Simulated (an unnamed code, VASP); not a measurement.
**Two plane-wave programs on Pd3PtSe4**

```
CELL_PARAMETERS angstrom
6.84222 0.00000 0.00000
0.00000 6.84222 0.00000
0.00000 0.00000 7.02275
ATOMIC_POSITIONS crystal
Pd 0.25874 0.53190 0.50000
Pd 0.74126 0.46810 0.50000
Pd 0.53190 0.74126 0.00000
Pd 0.46810 0.25874 0.00000
Pd 0.00000 0.00000 0.75000
Pd 0.00000 0.00000 0.25000
Pt 0.00000 0.50000 0.00000
Pt 0.50000 0.00000 0.50000
Se 0.19236 0.30887 0.77236
Se 0.19236 0.30887 0.22764
Se 0.80764 0.69113 0.22764
Se 0.80764 0.69113 0.77236
Se 0.30887 0.80764 0.27236
Se 0.30887 0.80764 0.72764
Se 0.69113 0.19236 0.72764
Se 0.69113 0.19236 0.27236
```

Alike in both runs: functional PBE; k mesh 6 × 6 × 6; occupations gaussian, width 0.1 eV; no spin polarisation.

The unnamed code relaxed the structure, and its values are those at the end. VASP's run is a single point on that final structure, the one shown.

```csv
,VASP,unnamed code
version,VASP 6.6.1,unnamed code
potentials or method,"VASP PAW PBE potentials, release 64 (Pd, Pt, Se)","scalar-relativistic, plane waves, PAW"
plane-wave cutoff (eV),500,420
valence electrons in the cell,128,272
```

|  | VASP | unnamed code | unnamed code less VASP |
| --- | --- | --- | --- |
| gap on the k mesh at the Fermi level (eV) | none | none | - |
| pressure (GPa) | 0.0 | 0.0 | -0.03 |
| rms of the force components (eV/Å) | 0.003 | 0.003 | +0.0001 |

A gap of «none» marks a metal or a gap that the smearing closes. With one functional, cell and mesh, what is left measures potentials, basis and numerics. VASP's potentials hold 128 valence electrons a cell and the unnamed code's 272, so a difference there can come from the potentials and not from the codes.

Neither program's run includes spin-orbit coupling.

How long it took:

|  | unnamed code | VASP |
| --- | --- | --- |
| wall time | 247 s | not given |
| run on | 1 thread | 1 core |
| processor | AMD EPYC 9R45 (Zen 5) | AMD EPYC 9755 |
| launch command | `dft run input.yaml --threads 1 --pin off --max-ram 2560MiB --backend cpu --events-out ev --progress --plain --runs-dir out` | `mpirun -np 1 vasp_std > vasp.out` |

Each run was timed once on a shared host, so it is rough. The unnamed code's time covers its whole relaxation, of 4 steps. The unnamed code was a development build.
